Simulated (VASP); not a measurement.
# Hf32HO64 (a cell with a defect) in VASP: single point with PBE

Aim: the single point of Hf32HO64 (a cell with a defect) with PBE.

Program: VASP 6.6.1. These are calculated values, not measurements. Logs are shortened: lines on timing, memory, paths and dates and some standing lists are left out, and cuts for length are marked.

## Step 1: The cell of the first run

The cell holds a defect, 97 atoms: a = 10.196 Å, b = 10.196 Å, c = 10.529 Å, α = 90.00°, β = 90.00°, γ = 90.00°.

## Step 2: Single point, PBE

INCAR reads:

```
SYSTEM = Hf32HO64
PREC = Accurate
ENCUT = 520
EDIFF = 1E-6
ISMEAR = -1
SIGMA = 0.01
LREAL = Auto
LASPH = .TRUE.
NELM = 120
ALGO = Normal
ISIF = 2
LWAVE = .FALSE.
LCHARG = .FALSE.
GGA = PE
NELECT = 704.0
NBANDS = 406
GGA_COMPAT = .FALSE.
```

KPOINTS reads:

```
Automatic mesh
0
G
  1 1 1
  0 0 0
```

POSCAR reads:

```
Hf32HO64
1.0
    7.2095496100      7.2095496100      0.0000000000
   -7.2095496100      7.2095496100      0.0000000000
    0.0000000000      0.0000000000     10.5294135800
Hf O H
32 64 1
Direct
    0.0080529302      0.2674147630      0.2336495742
    0.2426082203      0.0168833015      0.2659068313
    0.0088169169      0.0180223463      0.0155807347
    0.2431656060      0.2669396293     -0.0165231424
    0.0066239228      0.2663802323      0.7354439961
    0.2420371721      0.0161370691      0.7663212143
    0.0065006835      0.0150616898      0.5155958552
    0.2349395720      0.2626350608      0.4914324963
    0.0069333735      0.7696249836      0.2328336694
    0.2343848911      0.5265629208      0.2604505920
    0.0071356746      0.5165862226      0.0144013718
    0.2425831147      0.7678014993     -0.0172058965
    0.0082112619      0.7662858013      0.7341671919
    0.2426492769      0.5168374173      0.7656430188
    0.0075404849      0.5161074826      0.5161481177
    0.2427844449      0.7662400287      0.4844780729
    0.5197911385      0.2631534704      0.2261124973
    0.7436480488      0.0157823312      0.2655527754
    0.5071607379      0.0162815302      0.0148445114
    0.7436782171      0.2679091073     -0.0189343878
    0.5081709952      0.2672225179      0.7322380246
    0.7423420032      0.0171955957      0.7655266781
    0.5076971098      0.0174478999      0.5148789112
    0.7418548716      0.2674758625      0.4830102799
    0.5079950480      0.7669882030      0.2340521608
    0.7428304526      0.5187135400      0.2664607083
    0.5078918515      0.5176115988      0.0154834834
    0.7415772537      0.7678374239     -0.0155489191
    0.5092389537      0.7693052687      0.7352057112
    0.7423433209      0.5188399002      0.7670713035
    0.5136678711      0.5232946861      0.5211374744
    0.7422488629      0.7689392958      0.4841544082
    0.1074961741      0.1430935434      0.3652229035
    0.3452120638      0.3439031055      0.3153137613
    0.1101668680      0.3926660684      0.3850411962
    0.3409892619      0.0906009439      0.4321846573
    0.1452089321      0.3925001079      0.1360916246
    0.4094336206      0.0907784862      0.1822596278
    0.1443033277      0.1426372042      0.1150794383
    0.4106159414      0.3380689685      0.0678405302
    0.1070455218      0.1416218842      0.8649280352
    0.3417252302      0.3385322429      0.8159556023
    0.1075004739      0.3915825749      0.8854779926
    0.3410959953      0.0885981142      0.9323020627
    0.1426101568      0.3892985210      0.6366315606
    0.4077333064      0.0897454813      0.6814421283
    0.1418130196      0.1392849837      0.6161573910
    0.4070926284      0.3410149916      0.5619582662
    0.1054525652      0.6445149491      0.3643369093
    0.3407963927      0.8379296665      0.3171933531
    0.1074111480      0.8925407755      0.3850564867
    0.3427314650      0.5830370449      0.4301973672
    0.1437422663      0.8922944356      0.1345526975
    0.4069994880      0.5902218904      0.1814293821
    0.1420116450      0.6432723611      0.1135139190
    0.4088695077      0.8398152905      0.0672006085
    0.1072165450      0.6414094153      0.8641167840
    0.3417485326      0.8395199877      0.8173912948
    0.1065351571      0.8915083254      0.8848439592
    0.3409074260      0.5886496702      0.9322388113
    0.1446820615      0.8899552465      0.6348104716
    0.4107127574      0.5902485218      0.6831052789
    0.1448816579      0.6394683093      0.6137232573
    0.4103536504      0.8375606420      0.5665157850
    0.6086139547      0.1414832486      0.3629430994
    0.8405518136      0.3394501921      0.3166035767
    0.6026445805      0.3923910859      0.3824179732
    0.8412388191      0.0887275953      0.4326911433
    0.6481082388      0.3917655960      0.1319525527
    0.9100420075      0.0890056987      0.1830006947
    0.6449430618      0.1414738861      0.1129561481
    0.9109944941      0.3380412275      0.0659633127
    0.6066625846      0.1424790806      0.8632204378
    0.8411895788      0.3402434455      0.8166056860
    0.6064732524      0.3923551613      0.8835843449
    0.8416600659      0.0894939400      0.9321093644
    0.6434982420      0.3937288255      0.6335241701
    0.9087332572      0.0885184976      0.6827637594
    0.6426320992      0.1430050497      0.6131183803
    0.9096467678      0.3374114378      0.5661824331
    0.6070702383      0.6430258824      0.3675248361
    0.8412035187      0.8392903617      0.3176456100
    0.6066858176      0.8923782827      0.3846355706
    0.8410101640      0.5889415747      0.4332668639
    0.6433005875      0.8918842158      0.1348117812
    0.9098499705      0.5889508679      0.1829114210
    0.6431679856      0.6416125487      0.1164001196
    0.9083997412      0.8401215509      0.0671592007
    0.6060201727      0.6426352200      0.8664250797
    0.8407631306      0.8380876514      0.8168709430
    0.6067056524      0.8923523449      0.8848061603
    0.8407709674      0.5892051834      0.9332842637
    0.6434823603      0.8934344513      0.6345347677
    0.9107432302      0.5872674063      0.6834229604
    0.6477848482      0.6448222499      0.6187369268
    0.9096596674      0.8384148563      0.5671010978
    0.3909400937      0.3965509851      0.3795951189
```

Potentials or basis: VASP PAW PBE potentials, release 64 (Hf_pv, O, H).

Started as:

```
cat potpaw_PBE.64/Hf_pv/POTCAR potpaw_PBE.64/O/POTCAR potpaw_PBE.64/H/POTCAR > POTCAR
mpirun -np 1 vasp_gam > vasp.out
```

OUTCAR:

```text
SYSTEM = Hf32HO64
   PREC = Accurate
   ENCUT = 520
   EDIFF = 1E-6
   ISMEAR = -1
   LREAL = Auto
   LASPH = .TRUE.
   NELM = 120
   ISIF = 2
   GGA = PE
   NELECT = 704.0

 ion  position               nearest neighbor table
   1  0.008  0.267  0.234-  66 2.05  33 2.13  70 2.14  72 2.15  37 2.15  39 2.26  35 2.29   3 3.43
                            11 3.43   2 3.52  10 3.52   4 3.56   8 3.57  18 3.74  26 3.74  24 3.78
   2  0.243  0.017  0.266-  38 2.06  53 2.13  50 2.15  36 2.15  33 2.16  51 2.25  39 2.27  16 3.44
                             8 3.45   9 3.50   1 3.52   3 3.55   7 3.56  25 3.73  23 3.77  19 3.78
   3  0.009  0.018  0.016-  76 2.05  59 2.13  39 2.15  88 2.15  70 2.16  53 2.26  41 2.26   9 3.41
                             1 3.43   4 3.50  12 3.51   6 3.54   2 3.55  20 3.73  28 3.75  18 3.77
   4  0.243  0.267  0.983-  40 2.06  39 2.13  43 2.14  44 2.14  42 2.16  41 2.26  37 2.28  14 3.43
                             6 3.43   3 3.50  11 3.52   5 3.55   1 3.56  19 3.73  27 3.73  21 3.78
   5  0.007  0.266  0.735-  74 2.04  41 2.13  45 2.14  78 2.14  80 2.16  47 2.27  43 2.28  15 3.44
                             7 3.45   8 3.47   6 3.52  14 3.52   4 3.55  22 3.72  20 3.73  30 3.74
   6  0.242  0.016  0.766-  46 2.05  61 2.13  58 2.14  41 2.15  44 2.15  59 2.25  47 2.26  12 3.41
                             4 3.43  13 3.51   5 3.52   3 3.54   7 3.57  29 3.72  21 3.75  19 3.76
   7  0.007  0.015  0.516-  68 2.04  51 2.12  96 2.12  47 2.15  78 2.16  61 2.28  33 2.30  13 3.42
                             8 3.44   5 3.45  16 3.51   2 3.56   6 3.57  32 3.70  24 3.74  18 3.76
   8  0.235  0.263  0.491-  47 2.05  48 2.07  35 2.15  36 2.15  45 2.21  33 2.22  34 2.32   7 3.44
                             2 3.45   5 3.47  15 3.48   1 3.57  10 3.63  23 3.75  21 3.77   6 3.83
   9  0.007  0.770  0.233-  82 2.04  49 2.13  88 2.14  53 2.14  86 2.16  55 2.27  51 2.28  10 3.41
                             3 3.41  11 3.46   2 3.50  12 3.56  16 3.58  18 3.69  26 3.73  28 3.76
  10  0.234  0.527  0.260-  54 2.05  49 2.09  37 2.10  55 2.17  52 2.18  34 2.25  35 2.28  16 3.40
                             9 3.41  11 3.48   1 3.52  15 3.55   8 3.63  25 3.72  27 3.80  12 3.82
  11  0.007  0.517  0.014-  92 2.04  43 2.12  72 2.14  55 2.16  86 2.16  57 2.27  37 2.29   1 3.43
                             9 3.46  10 3.48   4 3.52  12 3.53  14 3.55  20 3.71  28 3.74  30 3.75
  12  0.243  0.768  0.983-  56 2.05  55 2.13  59 2.14  58 2.14  60 2.15  57 2.26  53 2.28   6 3.41
                            14 3.43   3 3.51  11 3.53  13 3.54   9 3.56  19 3.72  27 3.73  29 3.77
  13  0.008  0.766  0.734-  90 2.05  57 2.12  94 2.15  61 2.15  96 2.16  59 2.27  63 2.29   7 3.42
                            15 3.43   6 3.51  14 3.51  12 3.54  16 3.55  30 3.72  22 3.74  32 3.78
  14  0.243  0.517  0.766-  62 2.06  45 2.14  57 2.14  42 2.15  60 2.15  63 2.26  43 2.26   4 3.43
                            12 3.43  13 3.51   5 3.52  11 3.55  15 3.56  21 3.73  29 3.76  27 3.77
  15  0.008  0.516  0.516-  84 2.05  35 2.14  80 2.14  63 2.14  94 2.15  45 2.28  49 2.29  13 3.43
                             5 3.44   8 3.48  16 3.52  10 3.55  14 3.56  24 3.73  32 3.75  26 3.77
  16  0.243  0.766  0.484-  64 2.05  63 2.13  50 2.15  51 2.16  52 2.20  61 2.26  49 2.26  10 3.40
                             2 3.44   7 3.51  15 3.52  13 3.55   9 3.58  31 3.73  23 3.74  25 3.78
  17  0.520  0.263  0.226-  69 2.10  65 2.11  38 2.14  71 2.14  40 2.14  34 2.17  67 2.27  19 3.36
                            27 3.42  18 3.43  20 3.45  26 3.48  24 3.53   2 3.80   4 3.81
  18  0.744  0.016  0.266-  70 2.05  82 2.13  85 2.13  65 2.14  68 2.15  83 2.26  71 2.29  32 3.41
                            17 3.43  24 3.44  25 3.51  23 3.56  19 3.58   9 3.69   1 3.74   7 3.76
[... 414 lines left out ...]
   AEXX    =    0.0000 exact exchange contribution
   IVDW    =     0    specifies the selected vdW correction
   LEPSILON=     F    determine dielectric tensor
   LRPA    =     F    only Hartree local field effects (RPA)
 non-spin polarized calculation
  energy-cutoff  :      520.00
  volume of cell :     1094.59
 maximum number of plane-waves:     14742
 NGX is ok and might be reduce to    80
   NGX = 37   NGY = 37   NGZ = 39

 number of electron     704.0000049 magnetization

 Free energy of the ion-electron system (eV)
  ---------------------------------------------------
  ext. energy  EPLUGINS =         0.00000000
  ---------------------------------------------------
  free energy    TOTEN  =      -981.33382787 eV

  energy without entropy =     -981.33382787  energy(sigma->0) =     -981.33382787

 E-fermi :   3.6934     XC(G=0): -11.5676

 val. band max:        3.3664823876   @ k =   0.0000   0.0000   0.0000
 cond. band min:       7.7528423689   @ k =   0.0000   0.0000   0.0000
 fundamental gap:      4.3863599813
 Fermi energy:         3.6933995692

 k-point     1 :       0.0000    0.0000    0.0000
  band No.  band energies     occupation
      1     -26.4129      2.00000
      2     -26.3519      2.00000
      3     -26.3377      2.00000
      4     -26.3234      2.00000
      5     -26.3063      2.00000
      6     -26.3008      2.00000
[... 356 lines left out ...]
    363       7.9406      0.00000
    364       8.0573      0.00000
 [bands above 364 left out]

------------------------ aborting loop because EDIFF is reached ----------------------------------------

  FORCE on cell =-STRESS in cart. coord.  units (eV):
  Direction    XX          YY          ZZ          XY          YZ          ZX
  --------------------------------------------------------------------------------------
  -------------------------------------------------------------------------------------
  Total      -30.0499154    -29.6785632    -17.8637889     -5.8460499     -1.0051283     -0.9551519
  in kB      -43.9848775    -43.4413191    -26.1477131     -8.5570220     -1.4712336     -1.3980818
  external PRESSURE =     -37.8579699 kB  Pullay stress =       0.0000000 kB

 VOLUME and BASIS-vectors are now :
 -----------------------------------------------------------------------------
  energy-cutoff  :      520.00
  volume of cell :     1094.59
      direct lattice vectors                 reciprocal lattice vectors
     7.209549610  7.209549610  0.000000000     0.069352460  0.069352460  0.000000000
    -7.209549610  7.209549610  0.000000000    -0.069352460  0.069352460  0.000000000
     0.000000000  0.000000000 10.529413580     0.000000000  0.000000000  0.094972051

 POSITION                                       TOTAL-FORCE (eV/Angst)
 -----------------------------------------------------------------------------------
     -1.86988      1.98600      2.46019         0.020103     -0.028576     -0.051217
      1.62738      1.87082      2.79984         0.023288     -0.017866      0.049709
     -0.06637      0.19350      0.16406         0.015666     -0.023682      0.048410
     -0.17140      3.67763     10.35543         0.025572     -0.019653     -0.044333
     -1.87273      1.96824      7.74379         0.021483     -0.035605     -0.043871
      1.62864      1.86132      8.06891         0.025970     -0.021129      0.047051
[... 89 lines left out ...]
      0.51364     12.60283      5.97124        -0.015683      0.004683      0.017920
     -0.04045      5.67746      3.99691         0.293518     -0.016121      0.051161
 -----------------------------------------------------------------------------------
    total drift:                                0.077086     -0.040568     -0.005082

  FREE ENERGIE OF THE ION-ELECTRON SYSTEM (eV)
  ---------------------------------------------------
  free  energy   TOTEN  =      -981.3338278666 eV

  energy  without entropy=     -981.3338278666  energy(sigma->0) =     -981.33382787
```

Wall time 22 min (1 thread of AMD EPYC 7R13, shared host); peak memory 1 GiB.

What came out:

```
Free energy   : -981.3338 eV
Largest force : 0.298 eV/Å
```

Forces in eV/Å, atoms in the order of the input:
```
Hf   0.020 -0.029 -0.051
Hf   0.023 -0.018  0.050
Hf   0.016 -0.024  0.048
Hf   0.026 -0.020 -0.044
Hf   0.021 -0.036 -0.044
Hf   0.026 -0.021  0.047
Hf   0.020 -0.043  0.050
Hf   0.011 -0.078  0.000
Hf   0.023 -0.019 -0.045
Hf   0.015 -0.005  0.059
Hf   0.021 -0.021  0.058
Hf   0.022 -0.020 -0.040
Hf   0.016 -0.030 -0.036
Hf   0.014 -0.030  0.059
Hf   0.008 -0.036  0.062
Hf   0.014 -0.010 -0.035
Hf   0.086 -0.024 -0.110
Hf   0.042 -0.020  0.054
Hf   0.025 -0.040  0.035
Hf   0.027 -0.004 -0.055
Hf   0.026 -0.025 -0.031
Hf   0.029 -0.019  0.050
Hf   0.023 -0.024  0.045
Hf   0.033 -0.022 -0.048
Hf   0.010 -0.025 -0.051
Hf   0.028 -0.007  0.032
Hf   0.008 -0.020  0.033
Hf   0.034 -0.015 -0.045
Hf   0.016 -0.020 -0.035
Hf   0.020 -0.018  0.038
Hf  -0.028 -0.010  0.053
Hf   0.027 -0.021 -0.040
O    0.005  0.045 -0.015
O    0.046 -0.087 -0.099
O    0.002  0.035  0.049
O   -0.005  0.003 -0.005
O   -0.046  0.012  0.045
O    0.005  0.012 -0.020
O   -0.045 -0.001 -0.022
O    0.011  0.019  0.000
O    0.011  0.040 -0.016
O   -0.007  0.016  0.004
O    0.006  0.042  0.036
O   -0.007  0.011 -0.013
O   -0.031 -0.024  0.022
O   -0.029  0.012 -0.021
O   -0.047 -0.014 -0.025
O   -0.050 -0.003 -0.012
O    0.007  0.027 -0.022
O   -0.010  0.021  0.016
O    0.009  0.043  0.020
O   -0.054  0.057 -0.015
O   -0.047 -0.002  0.024
O    0.001  0.011 -0.015
O   -0.017  0.002  0.022
O   -0.007  0.006  0.009
O    0.003  0.041 -0.012
O   -0.012  0.015  0.022
O    0.009  0.046  0.024
O   -0.004  0.009 -0.014
O   -0.039 -0.016  0.028
O   -0.014  0.009 -0.025
O   -0.042 -0.012 -0.013
O   -0.024  0.011  0.021
O    0.007  0.054 -0.043
O   -0.017  0.014  0.021
O   -0.014  0.018 -0.005
O   -0.006  0.012 -0.011
O   -0.017 -0.012  0.006
O   -0.012  0.012 -0.012
O   -0.063 -0.004 -0.017
O   -0.006  0.019  0.014
O    0.002  0.046 -0.039
O   -0.012  0.003  0.016
O    0.004  0.043  0.008
O   -0.010  0.019 -0.019
O   -0.072 -0.012 -0.005
O   -0.014  0.000 -0.012
O   -0.060 -0.005 -0.034
O   -0.023  0.001  0.018
O    0.005  0.046 -0.021
O   -0.010  0.015  0.018
O    0.011  0.042  0.027
O   -0.009 -0.005 -0.014
O   -0.034 -0.009  0.025
O   -0.026  0.003 -0.013
O   -0.042 -0.011 -0.020
O   -0.014  0.008  0.024
O    0.006  0.044 -0.019
O   -0.008  0.015  0.019
O    0.011  0.040  0.022
O   -0.001  0.007 -0.022
O   -0.048 -0.004  0.027
O   -0.027  0.006 -0.019
O   -0.058 -0.024 -0.030
O   -0.016  0.005  0.018
H    0.294 -0.016  0.051
```

Levels at points of the mesh, in eV from the Fermi level:
```tsv
k point	band 350	band 351	band 352	band 353	band 354	band 355
(0.00, 0.00, 0.00)	-0.46	-0.43	-0.33	4.06	4.09	4.10
```

Caveat: the k points lie up to 0.62 Å⁻¹ apart; the cell carries a net charge on a neutralising background, which shifts energy and pressure; the cell is charged against a uniform background, so pressure and absolute levels hang on convention; spin-orbit coupling is left out, which moves the levels of the heavy elements.
